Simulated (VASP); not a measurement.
Input of a VASP 6.6.1 run:

INCAR

```
  PREC = Accurate
  ENCUT = 520
  EDIFF = 1E-6
  ISMEAR = -1
  SIGMA = 0.01
  LREAL = Auto
  LASPH = T
  NELM = 120
  ALGO = Normal
  ISIF = 2
  LWAVE = F
  LCHARG = F
  GGA = PE
  NBANDS = 356
  GGA_COMPAT = F
  NCORE = 4
```

KPOINTS

```
Automatic mesh
0
Gamma
  1 1 1
  0.25 0.25 0.25
```

POSCAR

```
W24CSe48
1.0
    9.7497821000      5.6290394300      0.0000000000
   -9.7497821900      5.6290392600      0.0000000000
    0.0000000000      0.0000000000     12.8261208300
W Se C
24 48 1
Direct
   -0.0028161913      0.1745858230      0.7495192138
    0.1643007234      0.0096381899      0.7501816900
    0.3301827237      0.3406752628      0.7475338902
    0.0028560068      0.3266051879      0.2501304987
    0.1702512103      0.1595357898      0.2509973236
    0.3298812110     -0.0119019145      0.2551207839
   -0.0019921434      0.6749659539      0.7502486627
    0.1637922581      0.5079379959      0.7500177277
    0.3334232205      0.8423559201      0.7508125120
    0.0017229211      0.8261242096      0.2526069295
    0.1694485174      0.6591053007      0.2515221120
    0.3353557760      0.4927496480      0.2516317321
    0.5002166612      0.1771315929      0.7440412519
    0.6638169323      0.0078447336      0.7486100534
    0.8307742851      0.3409869256      0.7479702653
    0.5013436859      0.3280957085      0.2523705369
    0.6708438137      0.1588510365      0.2502154816
    0.8360011619     -0.0070696796      0.2503795998
    0.4977371599      0.6741347370      0.7494764884
    0.6651137894      0.5090949133      0.7460268874
    0.8303091578      0.8406926641      0.7498615620
    0.5031451443      0.8271091973      0.2511490452
    0.6697602285      0.6597557937      0.2510821505
    0.8360854877      0.4928304272      0.2509193577
   -0.0041019052      0.3405705126      0.8812449337
    0.1636956405      0.1757908836      0.8818133830
    0.3373687099      0.0175257668      0.8845557554
    0.0027174399      0.1601776754      0.3823101361
    0.1668210403     -0.0071055133      0.3857577100
    0.3353250066      0.3266200911      0.3842107107
   -0.0019129107      0.3412201907      0.6171714040
    0.1631237076      0.1735612726      0.6171512108
    0.3293280945      0.0063629279      0.6177755617
    0.0038818901      0.1598345021      0.1186271376
    0.1680637601     -0.0087861409      0.1202280893
    0.3360534993      0.3268487777      0.1188227540
   -0.0024584431      0.8414676918      0.8817256714
    0.1646652506      0.6753608629      0.8821912057
    0.3306631911      0.5067271212      0.8808965820
    0.0027355625      0.6589803765      0.3834984143
    0.1687272824      0.4922412772      0.3831710355
    0.3359192594      0.8236709729      0.3849971527
   -0.0022465189      0.8416300765      0.6185041530
    0.1654611366      0.6758349981      0.6188927350
    0.3297769544      0.5082267840      0.6171870751
    0.0033030852      0.6603458657      0.1195852604
    0.1701961898      0.4935628992      0.1186620663
    0.3357652137      0.8260353425      0.1200235067
    0.4975689292      0.3397078596      0.8797893884
    0.6623214017      0.1750644593      0.8788660383
    0.8298861160      0.0077351265      0.8813515130
    0.5028692717      0.1591379985      0.3822072991
    0.6704398205     -0.0063094577      0.3830080088
    0.8362850423      0.3258770169      0.3823571495
    0.4972363763      0.3428897442      0.6140243106
    0.6660741287      0.1742656999      0.6142373914
    0.8308466929      0.0073057237      0.6176070774
    0.4931055529      0.1550034312      0.1248515448
    0.6696121879     -0.0076322809      0.1178908276
    0.8363484307      0.3268969395      0.1180625865
    0.4989379277      0.8407945856      0.8823262427
    0.6632954776      0.6721993627      0.8809385277
    0.8293921722      0.5070134756      0.8803238446
    0.5032336111      0.6601695226      0.3828625245
    0.6706481048      0.4938909192      0.3836669766
    0.8352053604      0.8268361401      0.3834009569
    0.4969239989      0.8405369012      0.6175219386
    0.6644452454      0.6759292907      0.6162828266
    0.8328154404      0.5087468599      0.6160685764
    0.5029128851      0.6596615103      0.1194566947
    0.6695904067      0.4932106654      0.1194051592
    0.8366931680      0.8261886179      0.1189761129
    0.4210410618      0.1702562760     -0.0077687558
```

Potentials or basis: VASP PAW PBE potentials, release 64 (W_sv, Se, C).

Run with:

```bash
$ cat potpaw_PBE.64/W_sv/POTCAR potpaw_PBE.64/Se/POTCAR potpaw_PBE.64/C/POTCAR > POTCAR
$ mpirun -np 4 vasp_std > vasp.out
```

Estimate the band gap on the k mesh.

0.52 eV.

Predict the largest force.

0.294 eV/Å.

Predict the pressure.

6.1 GPa.

Stress tensor (GPa, compression positive):
```
 6.45  0.14 -0.04
 0.14  6.39 -0.41
-0.04 -0.41  5.43
```

Caveat: spin-orbit coupling is left out, which moves the levels of the heavy elements.

Timing: the PBE single point behind this (73 atoms in its input) took 23 min on 4 MPI ranks of AMD EPYC 7R43 (Zen 3). The host was shared with other jobs, which can slow a run.
